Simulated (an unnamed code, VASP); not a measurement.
**C in VASP and in the unnamed code**

File POSCAR:

```
C
1.0
   -0.0178012414      1.7801241434      1.7801241434
    1.7801241434     -0.0178012414      1.7801241434
    1.7623229020      1.7623229020      0.0000000000
C
2
Direct
   -0.0001608287     -0.0001608287      0.0001608287
    0.2501608287      0.2501608287      0.2498391713
```

File INCAR.step1:

```
SYSTEM = C
ALGO = Normal
EDIFF = 1E-5
ENCUT = 1430
GGA = PE
GGA_COMPAT = .FALSE.
ISMEAR = 0
LASPH = .TRUE.
LCHARG = .FALSE.
LREAL = .FALSE.
LWAVE = .TRUE.
NBANDS = 11
NELM = 120
PREC = Accurate
SIGMA = 0.01
```

File INCAR.step2:

```
SYSTEM = C
ALGO = Normal
EDIFF = 1E-6
ENCUT = 1430
GGA_COMPAT = .FALSE.
ISIF = 2
ISMEAR = 0
ISTART = 1
LASPH = .TRUE.
LCHARG = .TRUE.
LELF = .TRUE.
LMIXTAU = .TRUE.
LREAL = .FALSE.
LVHAR = .TRUE.
LWAVE = .FALSE.
METAGGA = R2SCAN
NBANDS = 11
NELM = 120
PREC = Accurate
SIGMA = 0.01
```

Contents of KPOINTS:

```
k-points
0
G
  12 12 12
  0 0 0
```

Input for the unnamed code:

```yaml
crystal:
  lattice:
    - [-0.0178012414, 1.7801241434, 1.7801241434]
    - [1.7801241434, -0.0178012414, 1.7801241434]
    - [1.762322902, 1.762322902, 0.0]
  atoms:
    - { symbol: C, position: [-0.0001608287, -0.0001608287, 0.0001608287] }
    - { symbol: C, position: [0.2501608287, 0.2501608287, 0.2498391713] }
kpoints:
  mp_grid: { grid: [12, 12, 12] }
  band_path:
    path:
      - [0.0, 0.0, 0.0]
      - [0.5, 0.0, 0.5]
      - [0.625, 0.25, 0.625]
      - [0.375, 0.375, 0.75]
      - [0.5, 0.5, 0.5]
      - [0.5, 0.25, 0.75]
      - [0.35, 0.0, 0.35]
    npoints: 1
hamiltonian:
  xc: r2scan
scf:
  occupations: { method: fixed }
  n_extra_bands: 4
output:
  forces: true
  stress: true
  eigenvalues: true
```

Change from the starting cell: shear_xy strain -2.0%.

Alike in both runs: task single point; functional r2SCAN; k mesh 12 × 12 × 12; no spin polarisation.

|  | VASP | unnamed code |
| --- | --- | --- |
| version | VASP 6.6.1 | unnamed code |
| potentials or method | VASP PAW PBE potentials, release 64 (C_h) | plane waves, PAW |
| plane-wave cutoff (eV) | 1430 | 500 |
| occupations | gaussian, width 0.01 eV | fixed |
| valence electrons in the cell | 8 | 8 |

|  | VASP | unnamed code | unnamed code less VASP |
| --- | --- | --- | --- |
| gap on the k mesh at the Fermi level (eV) | 4.33 | 4.33 | -0.002 |
| pressure (GPa) | -0.4 | 0.2 | +0.63 |
| traceless stress, the component that is largest in VASP (GPa) | 11.75 | 11.74 | -0.009 |

VASP's potentials were made for PBE, not for r2SCAN.
